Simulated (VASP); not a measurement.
Wanted: the native input for a VASP 6.6.1 run.

```yaml
Task: single point
Functional: PBE
Potentials_or_basis: VASP PAW PBE potentials, release 64 (In_d, Sb)
Cutoff: 500 eV
k_mesh: 4 × 4 × 2
Occupations: gaussian, width 0.1 eV
Spin: no spin polarisation
Dipole_correction: no
Further_INCAR_settings: ALGO = Normal; EDIFF = 1e-06; NBANDS = 68
```

The structure of In4Sb lies in POSCAR:

```
In4Sb
1.0
    6.5213833440      0.0000000000      0.0000000000
    3.2090552541      5.7229701483      0.0000000000
    0.3358008751      0.1756099245      9.3745172048
In Sb
8 2
Direct
    0.5180208824      0.4367211957      0.2472097015
    0.5284192001      0.4554483586      0.7571375902
    0.0227704371      0.4424482635      0.2570859746
    0.0326953957      0.4510436484      0.7277193921
    0.5137523455      0.9465496422      0.2844090988
    0.5354644341      0.9716435283      0.7189045294
    0.0429075257      0.8987461926      0.2447494071
    0.0640880313      0.9087070953      0.7626213873
    0.8828810788      0.2608750822      0.0016939499
    0.8590006692      0.2278169934      0.4984689690
```

One way to write it, as run:

INCAR

```
SYSTEM = In4Sb
PREC     = Accurate       ! precision mode
ENCUT    = 500            ! plane-wave cutoff, eV
EDIFF    = 1E-6           ! SCF threshold, eV
ISMEAR   = 0              ! smearing method
SIGMA    = 0.1            ! smearing width, eV
LREAL    = .FALSE.        ! projectors in reciprocal space
LASPH    = .TRUE.         ! aspherical terms in the spheres
NELM     = 120            ! most SCF steps
ALGO     = Normal         ! electronic algorithm
ISIF     = 2              ! what is computed and relaxed
LWAVE    = .FALSE.        ! write WAVECAR
LCHARG   = .TRUE.         ! write CHGCAR
GGA      = PE             ! functional
LELF     = .TRUE.         ! ELF
LVHAR    = .TRUE.       
NBANDS   = 68             ! bands
GGA_COMPAT= .FALSE.
```

KPOINTS

```
regular mesh
0
G
  4 4 2
  0 0 0
```

Potentials or basis: VASP PAW PBE potentials, release 64 (In_d, Sb).

The run is started by

```sh
$ cat potpaw_PBE.64/In_d/POTCAR potpaw_PBE.64/Sb/POTCAR > POTCAR
$ mpirun -np 1 vasp_std > vasp.out
```

Results of the run:

| Quantity | Value |
| --- | --- |
| Pressure | 0.1 GPa |
| Largest force | 0.216 eV/Å |
| Band gap on the k mesh | zero (bands 57 and 58 overlap by 2.17 eV) |

Caveat: spin-orbit coupling is left out, which moves the levels of the heavy elements.

It took 15 min on 1 thread of Oxide Virtual Turin-like Processor (shared host), peak memory 0.57 GiB.
